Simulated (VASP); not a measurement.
# In (I4/mmm) in VASP: single point with PBEsol

Aim: the single point of In with PBEsol.

Everything below comes from runs of VASP 6.6.1. Logs are shortened: lines on timing, memory, paths and dates and some standing lists are left out, and cuts for length are marked.

## (1) The cell of the first run

The structure is tetragonal, space group I4/mmm (No. 139). Conventional cell: a = 3.256 Å, b = 3.256 Å, c = 4.813 Å, α = 90.00°, β = 90.00°, γ = 90.00°. In (site symmetry 4/mmm) has 12 In at 3.26 to 3.33 Å within 4.3 Å.

## (2) Single point, PBEsol

The input, INCAR:

```
SYSTEM = In
PREC = Accurate
ENCUT = 500
EDIFF = 1E-6
ISMEAR = 1
SIGMA = 0.05
LREAL = .False.
LASPH = .True.
NELM = 120
ALGO = Normal
ISIF = 2
LWAVE = .False.
LCHARG = .True.
GGA = PS
LELF = .True.
LVHAR = .True.
NBANDS = 12
GGA_COMPAT = .False.
```

The input, KPOINTS:

```
regular mesh
0
Gamma
  11 11 11
  0 0 0
```

The input, POSCAR:

```
In
1.0
    3.3300313927     -0.0484800296     -0.0000000174
    0.1954521029      3.3246440209     -0.0000000174
   -1.7627417356     -1.6380819843      2.3023658215
In
1
Direct
    0.0000000000      0.0000000000      0.0000000000
```

Potentials or basis: VASP PAW PBE potentials, release 64 (In_d).

Command:

```console
cat potpaw_PBE.64/In_d/POTCAR > POTCAR
mpirun -np 1 vasp_std > vasp.out
```

OUTCAR:

```text
SYSTEM = In
   PREC = Accurate
   ENCUT = 500
   EDIFF = 1E-6
   ISMEAR = 1
   LREAL = .False.
   LASPH = .True.
   NELM = 120
   ISIF = 2
   GGA = PS

 ion  position               nearest neighbor table
   1  0.000  0.000  0.000-

  LATTYP: Found a body centered tetragonal cell.
 ALAT       =     3.2560369457
 C/A-ratio  =     1.4780916737

  Lattice vectors:

 A1 = (   3.3300313927,  -0.0484800296,  -0.0000000174)
 A2 = (   0.1954521029,   3.3246440209,  -0.0000000174)
 A3 = (  -1.7627417356,  -1.6380819843,   2.3023658215)

Analysis of symmetry for initial positions (statically):
=====================================================================
 Subroutine PRICEL returns:
 Original cell was already a primitive cell.

 Routine SETGRP: Setting up the symmetry group for a
 body centered tetragonal supercell.

 Subroutine GETGRP returns: Found 16 space group operations
 (whereof 16 operations were pure point group operations)
 out of a pool of 16 trial point group operations.

The static configuration has the point symmetry D_4h.

Analysis of symmetry for dynamics (positions and initial velocities):
=====================================================================
 Subroutine PRICEL returns:
 Original cell was already a primitive cell.

 Routine SETGRP: Setting up the symmetry group for a
 body centered tetragonal supercell.

 Subroutine GETGRP returns: Found 16 space group operations
 (whereof 16 operations were pure point group operations)
 out of a pool of 16 trial point group operations.

The dynamic configuration has the point symmetry D_4h.

 Subroutine INISYM returns: Found 16 space group operations
 (whereof 16 operations are pure point group operations),
 and found     1 'primitive' translations

----------------------------------------------------------------------------------------

                                     Primitive cell

  volume of cell :      25.5117

  direct lattice vectors                    reciprocal lattice vectors
     3.330031393 -0.048480030 -0.000000017     0.300040674 -0.017639054  0.217167922
     0.195452103  3.324644021 -0.000000017     0.004375201  0.300526870  0.217167922
    -1.762741736 -1.638081984  2.302365822     0.000000002  0.000000002  0.434335846

  length of vectors
     3.330384271  3.330384271  3.330384271     0.370806483  0.370806483  0.434335846

  position of ions in fractional coordinates (direct lattice)
     0.000000000  0.000000000  0.000000000

  ion indices of the primitive-cell ions
   primitive index   ion index
                 1           1

----------------------------------------------------------------------------------------

 KPOINTS: regular mesh

Automatic generation of k-mesh.
 Grid dimensions read from file:
 generate k-points for:   11   11   11

 Generating k-lattice:

  Cartesian coordinates                     Fractional coordinates (reciprocal lattice)
     0.027276425 -0.001603550  0.019742538     0.090909091 -0.000000000 -0.000000000
     0.000397746  0.027320625  0.019742538    -0.000000000  0.090909091  0.000000000
     0.000000000  0.000000000  0.039485077     0.000000000  0.000000000  0.090909091

  Length of vectors
     0.033709680  0.033709680  0.039485077

  Shift w.r.t. Gamma in fractional coordinates (k-lattice)
     0.000000000  0.000000000  0.000000000

 Subroutine IBZKPT returns following result:
 ===========================================

 Found    126 irreducible k-points:

 Following reciprocal coordinates:
            Coordinates               Weight
  0.000000  0.000000  0.000000      1.000000
  0.090909 -0.000000  0.000000      8.000000
  0.181818  0.000000  0.000000      8.000000
  0.272727  0.000000  0.000000      8.000000
  0.363636 -0.000000  0.000000      8.000000
  0.454545 -0.000000  0.000000      8.000000
[... 16 lines left out ...]
 -0.272727  0.181818  0.000000     16.000000
 -0.181818  0.181818  0.000000      4.000000
 [... further k-points ...]
   k-points           NKPTS =    126   k-points in BZ     NKDIM =    126   number of bands    NBANDS=     12
   number of dos      NEDOS =    301   number of ions     NIONS =      1
   total plane-waves  NPLWV =  13824
   dimension x,y,z NGX =    24 NGY =   24 NGZ =   24
   dimension x,y,z NGXF=    48 NGYF=   48 NGZF=   48
   ions per type =               1
   NGX,Y,Z   is equivalent  to a cutoff of  11.98, 11.98, 11.98 a.u.
   NGXF,Y,Z  is equivalent  to a cutoff of  23.96, 23.96, 23.96 a.u.
 SYSTEM =  In
   PREC   = accura    normal or accurate (medium, high low for compatibility)
   ISTART =      0    job   : 0-new  1-cont  2-samecut
   ICHARG =      2    charge: 1-file 2-atom 10-const
   ISPIN  =      1    spin polarized calculation?
   LNONCOLLINEAR =      F non collinear calculations
   LSORBIT =      F    spin-orbit coupling
   LASPH  =      T    aspherical Exc in radial PAW
   ENCUT  =  500.0 eV  36.75 Ry    6.06 a.u.   6.07  6.07  6.07*2*pi/ulx,y,z
   NELM   =    120;   NELMIN=  2; NELMDL= -5     # of ELM steps
   EDIFF  = 0.1E-05   stopping-criterion for ELM
   LREAL  =      F    real-space projection
   EDIFFG = 0.1E-04   stopping-criterion for IOM
   NSW    =      0    number of steps for IOM
   IBRION =     -1    ionic relax: 0-MD 1-quasi-New 2-CG
   NFREE  =      0    steps in history (QN), initial steepest desc. (CG)
   ISIF   =      2    stress and relaxation
   ISYM   =      2    0-nonsym 1-usesym 2-fastsym
   POTIM  = 0.5000    time-step for ionic-motion
   TEBEG  =    0.0;   TEEND  =   0.0 temperature during run
   PSTRESS=    0.0 pullay stress
   NELECT =      13.0000    total number of electrons
   NUPDOWN=      -1.0000    fix difference up-down
   EMIN   =  10.00;   EMAX   =-10.00  energy-range for DOS
   EFERMI =   0.00;   METHOD = LEGACY
   ISMEAR =     1;   SIGMA  =   0.05  broadening in eV -4-tet -1-fermi 0-gaus
   EFERMI_NEDOS =   21; number of points for ismear=-14 and -15
   IALGO  =     38    algorithm
   IMIX   =      4    mixing-type and parameters
     AMIX     =   0.40;   BMIX     =  1.00
     AMIX_MAG =   1.60;   BMIX_MAG =  1.00
  volume/ion in A,a.u.               =      25.51       172.16
  Fermi-wavevector in a.u.,A,eV,Ry     =   1.307604  2.471013 23.263617  1.709828
  Thomas-Fermi vector in A             =   2.438327
   LORBIT       =      0    0 simple, 1 ext, 2 COOP (PROOUT), +10 PAW based schemes
   GGA     = PS    functional components
   LHFCALC =     F    Hartree Fock is set to
   AEXX    =    0.0000 exact exchange contribution
   IVDW    =     0    specifies the selected vdW correction
   LEPSILON=     F    determine dielectric tensor
   LRPA    =     F    only Hartree local field effects (RPA)
 non-spin polarized calculation
 Methfessel and Paxton  Order N= 1 SIGMA  =   0.05
  energy-cutoff  :      500.00
  volume of cell :       25.51
 maximum number of plane-waves:       661
   NGX = 13   NGY = 13   NGZ = 13

 number of electron      13.0000009 magnetization

 Free energy of the ion-electron system (eV)
  ---------------------------------------------------
  ext. energy  EPLUGINS =         0.00000000
  ---------------------------------------------------
  free energy    TOTEN  =        -2.98341036 eV

  energy without entropy =       -2.98338335  energy(sigma->0) =       -2.98340135

 E-fermi :   7.6487     XC(G=0): -10.5264

 val. band max:        7.6262898892   @ k =  -0.1818   0.3636   0.0909
 cond. band min:       7.6796705017   @ k =   0.2727   0.1818   0.0909
 fundamental gap:      0.0533806125
 Fermi energy:         7.6486891145

 k-point     1 :       0.0000    0.0000    0.0000
  band No.  band energies     occupation
      1      -6.9728      2.00000
      2      -6.9073      2.00000
      3      -6.9073      2.00000
      4      -6.7780      2.00000
      5      -6.7105      2.00000
      6      -2.0979      2.00000
      7      18.3930      0.00000
      8      18.3930      0.00000
      9      18.5075      0.00000
     10      19.2434      0.00000
     11      21.8225      0.00000
     12      21.8864      0.00000

 k-point     2 :       0.0909   -0.0000    0.0000
  band No.  band energies     occupation
      1      -6.9620      2.00000
      2      -6.9059      2.00000
      3      -6.8931      2.00000
      4      -6.7768      2.00000
      5      -6.7144      2.00000
      6      -1.9130      2.00000
      7      16.3281      0.00000
      8      18.0798      0.00000
      9      18.1340      0.00000
     10      19.0838      0.00000
     11      22.3991      0.00000
     12      22.4224      0.00000

 k-point     3 :       0.1818    0.0000    0.0000
  band No.  band energies     occupation
      1      -6.9528      2.00000
      2      -6.9030      2.00000
      3      -6.8652      2.00000
      4      -6.7558      2.00000
      5      -6.7141      2.00000
      6      -1.3514      2.00000
      7      13.1454      0.00000
      8      17.3246      0.00000
      9      17.6315      0.00000
     10      19.0166      0.00000
     11      21.7228      0.00000
     12      23.2152      0.00000
[... 286 lines left out ...]
 k-point    23 :      -0.2727    0.1818    0.0000
  band No.  band energies     occupation
      1      -7.0039      2.00000
      2      -6.8562      2.00000
      3      -6.7961      2.00000
      4      -6.7730      2.00000
      5      -6.6704      2.00000
      6      -0.3675      2.00000
      7      12.4772      0.00000
      8      14.3226      0.00000
      9      15.4825      0.00000
     10      17.2073      0.00000
     11      18.2747      0.00000
     12      24.7014      0.00000

 k-point    24 :      -0.1818    0.1818    0.0000
  band No.  band energies     occupation
      1      -6.9810      2.00000
      2      -6.8444      2.00000
      3      -6.8128      2.00000
      4      -6.8118      2.00000
      5      -6.7093      2.00000
      6      -1.0757      2.00000
      7      15.0304      0.00000
      8      15.1752      0.00000
      9      15.9567      0.00000
     10      17.1011      0.00000
     11      18.9827      0.00000
     12      25.1408      0.00000

 [... further k-points ...]

------------------------ aborting loop because EDIFF is reached ----------------------------------------

  FORCE on cell =-STRESS in cart. coord.  units (eV):
  Direction    XX          YY          ZZ          XY          YZ          ZX
  --------------------------------------------------------------------------------------
  -------------------------------------------------------------------------------------
  Total        0.0021156      0.0011683     -0.0048275      0.0064521     -0.0000000     -0.0000000
  in kB        0.1328618      0.0733699     -0.3031764      0.4052019     -0.0000000     -0.0000000
  external PRESSURE =      -0.0323149 kB  Pullay stress =       0.0000000 kB

 VOLUME and BASIS-vectors are now :
 -----------------------------------------------------------------------------
  energy-cutoff  :      500.00
  volume of cell :       25.51
      direct lattice vectors                 reciprocal lattice vectors
     3.330031393 -0.048480030 -0.000000017     0.300040674 -0.017639054  0.217167922
     0.195452103  3.324644021 -0.000000017     0.004375201  0.300526870  0.217167922
    -1.762741736 -1.638081984  2.302365822     0.000000002  0.000000002  0.434335846

 POSITION                                       TOTAL-FORCE (eV/Angst)
 -----------------------------------------------------------------------------------
      0.00000      0.00000      0.00000         0.000000     -0.000000     -0.000000
 -----------------------------------------------------------------------------------
    total drift:                               -0.000000     -0.000000      0.000000

  FREE ENERGIE OF THE ION-ELECTRON SYSTEM (eV)
  ---------------------------------------------------
  free  energy   TOTEN  =        -2.9834103561 eV

  energy  without entropy=       -2.9833833463  energy(sigma->0) =       -2.98340135
```

Wall time 12 s (1 thread of Intel Xeon (Emerald Rapids), shared host); peak memory 0.16 GiB.

What came out:

| Item | Value |
| --- | --- |
| Free energy | -2.9834 eV |
| Pressure | 0.0 GPa |
| Band gap on the k mesh | zero (an odd number of electrons rules out a gap without spin polarisation) |

Caveat: the PAW data sets were made with another functional, which shifts forces and pressure a little; spin-orbit coupling is left out, which moves the levels of the heavy elements.

The gap in the log of VASP goes by the Fermi energy; the results here count the filled bands.